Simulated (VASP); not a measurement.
Na: single point with revPBE

Crystal: Na.

```
Na
1.0
    -2.14100    2.14100    2.14100
     2.14100   -2.14100    2.14100
     2.14100    2.14100   -2.14100
Na
1
Direct
  0.00000 0.00000 0.00000
```

```yaml
Program: VASP 6.6.1
Task: single point
Functional: revPBE
Potentials_or_basis: VASP PAW PBE potentials, release 64 (Na_pv)
Cutoff: 500 eV
k_mesh: 9 × 9 × 9
Occupations: gaussian, width 0.1 eV
Spin: no spin polarisation
Dipole_correction: no
Further_INCAR_settings: ALGO = Normal; EDIFF = 1e-06; NBANDS = 10
```

```
Pressure               : 0.0 GPa
Band gap on the k mesh : zero (an odd number of electrons rules out a gap without spin polarisation)
```

Levels at points of the mesh, in eV from the Fermi level:
| k point | band 1 | band 2 | band 3 | band 4 | band 5 | band 6 | band 7 | band 8 |
| --- | --- | --- | --- | --- | --- | --- | --- | --- |
| (0.00, 0.00, 0.00) | -24.94 | -24.94 | -24.94 | -3.13 | 11.43 | 11.43 | 11.43 | 12.34 |

It used 7.2 s of CPU time on 1 thread of Intel(R) Xeon(R) Processor (Emerald Rapids), on a shared host.

Caveat: the PAW data sets were made with another functional, which shifts forces and pressure a little.
